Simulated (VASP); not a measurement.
# MgO2 (I4/mcm) in VASP: notebook, part 2 of 2

VASP 6.6.1. Earlier steps stand in the parts before.

## 4. Single point, PBE (volume scaled by 0.97, then relaxed in part)

The input, INCAR:

```
SYSTEM = MgO2
  PREC = Accurate
  ENCUT = 520
  EDIFF = 1E-6
  ISMEAR = 0
  SIGMA = 0.02
  LREAL = .False.
  LASPH = .True.
  NELM = 100
  ALGO = Normal
  ISIF = 2
  LWAVE = .False.
  LCHARG = .False.
  GGA = PE
  NBANDS = 23
```

The input, KPOINTS:

```
regular mesh
0
Gamma
  8 8 8
  0 0 0
```

The input, POSCAR:

```
MgO2
1.0
   -2.1954481620      2.1954481620      2.6980514580
    2.1954481620     -2.1954481620      2.6980514580
    2.1954481620      2.1954481620     -2.6980514580
Mg O
2 4
Direct
    0.2500000000      0.2500000000      0.0000000000
    0.7500000000      0.7500000000      0.0000000000
    0.1201985330      0.6201985330      0.7403970659
    0.6201985330      0.8798014670      0.5000000000
    0.8798014670      0.3798014670      0.2596029341
    0.3798014670      0.1201985330      0.5000000000
```

Potentials or basis: VASP PAW PBE potentials, release 64 (Mg, O).

Command:

```
$ cat potpaw_PBE.64/Mg/POTCAR potpaw_PBE.64/O/POTCAR > POTCAR
$ mpirun -np 1 vasp_std > vasp.out
```

OUTCAR:

```text
SYSTEM = MgO2
   PREC = Accurate
   ENCUT = 520
   EDIFF = 1E-6
   ISMEAR = 0
   LREAL = .False.
   LASPH = .True.
   NELM = 100
   ISIF = 2
   GGA = PE

 ion  position               nearest neighbor table
   1  0.250  0.250  0.000-   5 2.21   3 2.21   6 2.21   6 2.21   4 2.21   4 2.21   3 2.21   5 2.21
                             2 2.70   2 2.70   2 3.10   2 3.10   2 3.10   2 3.10
   2  0.750  0.750  0.000-   5 2.21   3 2.21   4 2.21   4 2.21   6 2.21   6 2.21   5 2.21   3 2.21
                             1 2.70   1 2.70   1 3.10   1 3.10   1 3.10   1 3.10
   3  0.120  0.620  0.740-   5 1.49   1 2.21   2 2.21   2 2.21   1 2.21
   4  0.620  0.880  0.500-   6 1.49   2 2.21   1 2.21   2 2.21   1 2.21
   5  0.880  0.380  0.260-   3 1.49   2 2.21   1 2.21   2 2.21   1 2.21
   6  0.380  0.120  0.500-   4 1.49   1 2.21   2 2.21   1 2.21   2 2.21

  LATTYP: Found a body centered tetragonal cell.
 ALAT       =     4.3908963240
 C/A-ratio  =     1.2289297031

  Lattice vectors:

 A1 = (  -2.1954481620,   2.1954481620,   2.6980514580)
 A2 = (   2.1954481620,  -2.1954481620,   2.6980514580)
 A3 = (   2.1954481620,   2.1954481620,  -2.6980514580)

Analysis of symmetry for initial positions (statically):
=====================================================================
 Subroutine PRICEL returns:
 Original cell was already a primitive cell.

 Routine SETGRP: Setting up the symmetry group for a
 body centered tetragonal supercell.

 Subroutine GETGRP returns: Found 16 space group operations
 (whereof  8 operations were pure point group operations)
 out of a pool of 16 trial point group operations.

The static configuration has the point symmetry C_4h.
 The point group associated with its full space group is D_4h.

Analysis of symmetry for dynamics (positions and initial velocities):
=====================================================================
 Subroutine PRICEL returns:
 Original cell was already a primitive cell.

 Routine SETGRP: Setting up the symmetry group for a
 body centered tetragonal supercell.

 Subroutine GETGRP returns: Found 16 space group operations
 (whereof  8 operations were pure point group operations)
 out of a pool of 16 trial point group operations.

The dynamic configuration has the point symmetry C_4h.
 The point group associated with its full space group is D_4h.

 Subroutine INISYM returns: Found 16 space group operations
 (whereof  8 operations are pure point group operations),
 and found     1 'primitive' translations

----------------------------------------------------------------------------------------

                                     Primitive cell

  volume of cell :      52.0184

  direct lattice vectors                    reciprocal lattice vectors
    -2.195448162  2.195448162  2.698051458     0.000000000  0.227743933  0.185318927
     2.195448162 -2.195448162  2.698051458     0.227743933  0.000000000  0.185318927
     2.195448162  2.195448162 -2.698051458     0.227743933  0.227743933  0.000000000

  length of vectors
     4.113327963  4.113327963  4.113327963     0.293616082  0.293616082  0.322078559

  position of ions in fractional coordinates (direct lattice)
     0.250000000  0.250000000  0.000000000
     0.750000000  0.750000000  0.000000000
     0.120198533  0.620198533  0.740397066
     0.620198533  0.879801467  0.500000000
     0.879801467  0.379801467  0.259602934
     0.379801467  0.120198533  0.500000000
[... 42 lines left out ...]
  0.500000 -0.000000  0.000000      4.000000
  0.125000  0.125000  0.000000      8.000000
[... 16 lines left out ...]
  0.250000  0.125000  0.125000     16.000000
  0.375000  0.125000  0.125000      8.000000
 [... further k-points ...]
   k-points           NKPTS =     59   k-points in BZ     NKDIM =     59   number of bands    NBANDS=     23
   number of dos      NEDOS =    301   number of ions     NIONS =      6
   total plane-waves  NPLWV =  32768
   dimension x,y,z NGX =    32 NGY =   32 NGZ =   32
   dimension x,y,z NGXF=    64 NGYF=   64 NGZF=   64
   ions per type =               2   4
   NGX,Y,Z   is equivalent  to a cutoff of  12.93, 12.93, 12.93 a.u.
   NGXF,Y,Z  is equivalent  to a cutoff of  25.87, 25.87, 25.87 a.u.
 SYSTEM =  MgO2
   PREC   = accura    normal or accurate (medium, high low for compatibility)
   ISTART =      0    job   : 0-new  1-cont  2-samecut
   ICHARG =      2    charge: 1-file 2-atom 10-const
   ISPIN  =      1    spin polarized calculation?
   LNONCOLLINEAR =      F non collinear calculations
   LSORBIT =      F    spin-orbit coupling
   LASPH  =      T    aspherical Exc in radial PAW
   ENCUT  =  520.0 eV  38.22 Ry    6.18 a.u.   7.65  7.65  7.65*2*pi/ulx,y,z
   NELM   =    100;   NELMIN=  2; NELMDL= -5     # of ELM steps
   EDIFF  = 0.1E-05   stopping-criterion for ELM
   LREAL  =      F    real-space projection
   EDIFFG = 0.1E-04   stopping-criterion for IOM
   NSW    =      0    number of steps for IOM
   IBRION =     -1    ionic relax: 0-MD 1-quasi-New 2-CG
   NFREE  =      0    steps in history (QN), initial steepest desc. (CG)
   ISIF   =      2    stress and relaxation
   ISYM   =      2    0-nonsym 1-usesym 2-fastsym
   POTIM  = 0.5000    time-step for ionic-motion
   TEBEG  =    0.0;   TEEND  =   0.0 temperature during run
   PSTRESS=    0.0 pullay stress
   NELECT =      28.0000    total number of electrons
   NUPDOWN=      -1.0000    fix difference up-down
   EMIN   =  10.00;   EMAX   =-10.00  energy-range for DOS
   EFERMI =   0.00;   METHOD = LEGACY
   ISMEAR =     0;   SIGMA  =   0.02  broadening in eV -4-tet -1-fermi 0-gaus
   EFERMI_NEDOS =   21; number of points for ismear=-14 and -15
   IALGO  =     38    algorithm
   IMIX   =      4    mixing-type and parameters
     AMIX     =   0.40;   BMIX     =  1.00
     AMIX_MAG =   1.60;   BMIX_MAG =  1.00
  volume/ion in A,a.u.               =       8.67        58.51
  Fermi-wavevector in a.u.,A,eV,Ry     =   1.331707  2.516561 24.129160  1.773443
  Thomas-Fermi vector in A             =   2.460697
   LORBIT       =      0    0 simple, 1 ext, 2 COOP (PROOUT), +10 PAW based schemes
   GGA     = PE    functional components
   LHFCALC =     F    Hartree Fock is set to
   AEXX    =    0.0000 exact exchange contribution
   IVDW    =     0    specifies the selected vdW correction
   LEPSILON=     F    determine dielectric tensor
   LRPA    =     F    only Hartree local field effects (RPA)
 non-spin polarized calculation
 Gauss-broadening in eV      SIGMA  =   0.02
  energy-cutoff  :      520.00
  volume of cell :       52.02
 maximum number of plane-waves:      1426
   NGX = 15   NGY = 15   NGZ = 15

 number of electron      28.0000001 magnetization

 Free energy of the ion-electron system (eV)
  ---------------------------------------------------
  ext. energy  EPLUGINS =         0.00000000
  ---------------------------------------------------
  free energy    TOTEN  =       -31.77326841 eV

  energy without entropy =      -31.77326841  energy(sigma->0) =      -31.77326841

 E-fermi :   5.2101     XC(G=0): -11.3395

 val. band max:        5.0768839018   @ k =   0.5000   0.5000   0.5000
 cond. band min:       7.8534067801   @ k =  -0.2500   0.2500   0.2500
 fundamental gap:      2.7765228783
 Fermi energy:         5.2100672837

 k-point     1 :       0.0000    0.0000    0.0000
  band No.  band energies     occupation
      1     -17.6158      2.00000
      2     -15.7948      2.00000
      3     -10.6657      2.00000
      4     -10.6657      2.00000
      5      -2.2689      2.00000
      6      -1.9169      2.00000
[... 613 lines left out ...]
     22      16.0182      0.00000
     23      20.1377      0.00000

 [... further k-points ...]

------------------------ aborting loop because EDIFF is reached ----------------------------------------

  FORCE on cell =-STRESS in cart. coord.  units (eV):
  Direction    XX          YY          ZZ          XY          YZ          ZX
  --------------------------------------------------------------------------------------
  -------------------------------------------------------------------------------------
  Total        1.4213381      1.4213381      1.1895490      0.0000000      0.0000000      0.0000000
  in kB       43.7775441     43.7775441     36.6383850      0.0000000      0.0000000      0.0000000
  external PRESSURE =      41.3978244 kB  Pullay stress =       0.0000000 kB

 VOLUME and BASIS-vectors are now :
 -----------------------------------------------------------------------------
  energy-cutoff  :      520.00
  volume of cell :       52.02
      direct lattice vectors                 reciprocal lattice vectors
    -2.195448162  2.195448162  2.698051458     0.000000000  0.227743933  0.185318927
     2.195448162 -2.195448162  2.698051458     0.227743933  0.000000000  0.185318927
     2.195448162  2.195448162 -2.698051458     0.227743933  0.227743933  0.000000000

 POSITION                                       TOTAL-FORCE (eV/Angst)
 -----------------------------------------------------------------------------------
      0.00000      0.00000      1.34903         0.000000      0.000000      0.000000
      0.00000      0.00000      4.04708         0.000000      0.000000      0.000000
      2.72323      0.52778      0.00000         0.125346      0.125346      0.000000
      1.66767      0.52778      2.69805        -0.125346      0.125346      0.000000
     -0.52778      1.66767      2.69805        -0.125346     -0.125346     -0.000000
      0.52778      1.66767      0.00000         0.125346     -0.125346      0.000000
 -----------------------------------------------------------------------------------
    total drift:                                0.000000      0.000000      0.000000

  FREE ENERGIE OF THE ION-ELECTRON SYSTEM (eV)
  ---------------------------------------------------
  free  energy   TOTEN  =       -31.7732684135 eV

  energy  without entropy=      -31.7732684135  energy(sigma->0) =      -31.77326841
```

It took 62 s on 1 thread of Intel Xeon Platinum 8259CL at 2.50GHz (Skylake/Cascade Lake), shared host; peak memory 0.2 GiB.

What came out:

| Property | Result |
| --- | --- |
| Free energy | -31.7733 eV |
| Pressure | 4.1 GPa |
| Largest force | 0.177 eV/Å |
| Band gap on the k mesh | 2.78 eV, indirect (least direct gap 3.65 eV) |

Forces in eV/Å, atoms in the order of the input:
```
Mg   0.000  0.000  0.000
Mg   0.000  0.000  0.000
O    0.125  0.125  0.000
O   -0.125  0.125  0.000
O   -0.125 -0.125  0.000
O    0.125 -0.125  0.000
```

Stress tensor (GPa, compression positive):
```
4.38 0.00 0.00
0.00 4.38 0.00
0.00 0.00 3.66
```

Caveat: the cell differs from its parent crystal (volume scaled by 0.97, then relaxed in part). A k mesh can miss the band edges.

## 5. Relaxation of shape and atoms at fixed volume, PBE (volume scaled by 0.97)

The input, INCAR:

```
PREC     = Accurate       # precision mode
ENCUT    = 600            # plane-wave cutoff, eV
EDIFF    = 1E-6           # SCF threshold, eV
ISMEAR   = 0              # smearing method
SIGMA    = 0.02           # smearing width, eV
LREAL    = False          # projectors in reciprocal space
LASPH    = True           # aspherical terms in the spheres
NELM     = 100            # most SCF steps
ALGO     = Normal         # electronic algorithm
ISIF     = 4              # what is computed and relaxed
LWAVE    = False          # write WAVECAR
LCHARG   = False          # write CHGCAR
GGA      = PE             # functional
IBRION   = 2              # ionic algorithm
NSW      = 50             # ionic steps
EDIFFG   = -0.01          # ionic threshold
```

The input, KPOINTS:

```
regular mesh
0
Gamma
  8 8 8
```

The input, POSCAR:

```
MgO2
1.0
   -2.1928822560      2.1928822560      2.7043691676
    2.1928822560     -2.1928822560      2.7043691676
    2.1928822560      2.1928822560     -2.7043691676
Mg O
2 4
Direct
    0.2500000000      0.2500000000      0.0000000000
    0.7500000000      0.7500000000      0.0000000000
    0.1196743125      0.6196743125      0.7393486249
    0.6196743125      0.8803256875      0.5000000000
    0.8803256875      0.3803256875      0.2606513751
    0.3803256875      0.1196743125      0.5000000000
```

Command:

```
$ cat potpaw_PBE.64/Mg/POTCAR potpaw_PBE.64/O/POTCAR > POTCAR
$ mpirun -np 1 vasp_std > vasp.out
```

Wall time 2.4 min (1 thread of Intel Xeon Platinum 8259CL at 2.50GHz (Skylake/Cascade Lake), shared host); peak memory 0.24 GiB.

It converged, with:

```
Free energy                  : -31.7851 eV
Energy gained by relaxing    : 1.0 meV/atom
Ionic steps                  : 3
Pressure after relaxing      : 3.6 GPa
Largest force after relaxing : 0.004 eV/Å
Band gap on the k mesh       : 2.71 eV, indirect (least direct gap 3.57 eV)
```

Forces in eV/Å, atoms in the order of the input:
```
Mg   0.000  0.000  0.000
Mg   0.000  0.000  0.000
O   -0.003 -0.003  0.000
O    0.003 -0.003  0.000
O    0.003  0.003  0.000
O   -0.003  0.003  0.000
```

Stress tensor (GPa, compression positive):
```
3.64 0.00 0.00
0.00 3.64 0.00
0.00 0.00 3.50
```

The path:
```csv
step,energy change (eV),largest force (eV/Å),pressure (GPa),volume (Å³)
1,0.0000,0.3415,4.27,52.02
2,0.0027,0.3917,2.93,52.02
3,-0.0059,0.0040,3.59,52.02
```

Final structure:
```yaml
crystal:
  lattice:
    - [-2.19524, 2.19524, 2.69857]
    - [2.19524, -2.19524, 2.69857]
    - [2.19524, 2.19524, -2.69857]
  atoms:
    - { symbol: Mg, position: [0.25000, 0.25000, 0.00000] }
    - { symbol: Mg, position: [0.75000, 0.75000, 0.00000] }
    - { symbol: O, position: [0.12086, 0.62086, 0.74172] }
    - { symbol: O, position: [0.62086, 0.87914, 0.50000] }
    - { symbol: O, position: [0.87914, 0.37914, 0.25828] }
    - { symbol: O, position: [0.37914, 0.12086, 0.50000] }
```

Levels at points of the mesh, in eV from the valence-band top:
| k point | band 10 | band 11 | band 12 | band 13 | band 14 | band 15 | band 16 | band 17 | band 18 |
| --- | --- | --- | --- | --- | --- | --- | --- | --- | --- |
| (0.00, 0.00, 0.00) | -4.13 | -4.07 | -2.70 | -2.70 | -0.27 | 4.01 | 4.01 | 4.84 | 9.71 |
| (0.50, 0.00, 0.00) | -4.18 | -2.03 | -2.03 | -1.75 | -1.75 | 2.96 | 2.96 | 7.95 | 7.95 |
| (0.50, 0.50, 0.00) | -3.71 | -3.22 | -1.96 | -1.68 | -1.22 | 3.54 | 3.91 | 7.71 | 7.79 |
| (0.50, 0.50, 0.50) | -5.21 | -3.43 | -1.24 | -1.24 | 0.00 | 3.75 | 3.75 | 9.18 | 9.55 |

Caveat: the cell differs from its parent crystal (volume scaled by 0.97). A k mesh can miss the band edges.

## 6. Overview

```csv
task,cell,cutoff (eV),gap on the mesh (eV),pressure (GPa),largest force (eV/Å)
single point,"a = 4.157 Å, angles 115.6, 115.6, 97.8°, 6 atoms",520,2.69,-0.4,0.17
relaxation of cell and atoms,"relaxed from a = 4.156 Å, angles 115.6, 115.6, 97.9°, 6 atoms",600,2.65,0.0,-
single point,"a = 4.113 Å, angles 115.5, 115.5, 98.0°, 6 atoms",520,2.78,4.1,0.18
relaxation of shape and atoms at fixed volume,"relaxed from a = 4.115 Å, angles 115.6, 115.6, 97.8°, 6 atoms",600,2.71,3.6,-
```

Alike in all rows: level PBE; potentials or basis VASP PAW PBE potentials, release 64 (Mg, O); no spin polarisation; k mesh 8 × 8 × 8; smearing gaussian 0.02 eV.

Absolute energies hang on the potentials; compare differences alone.
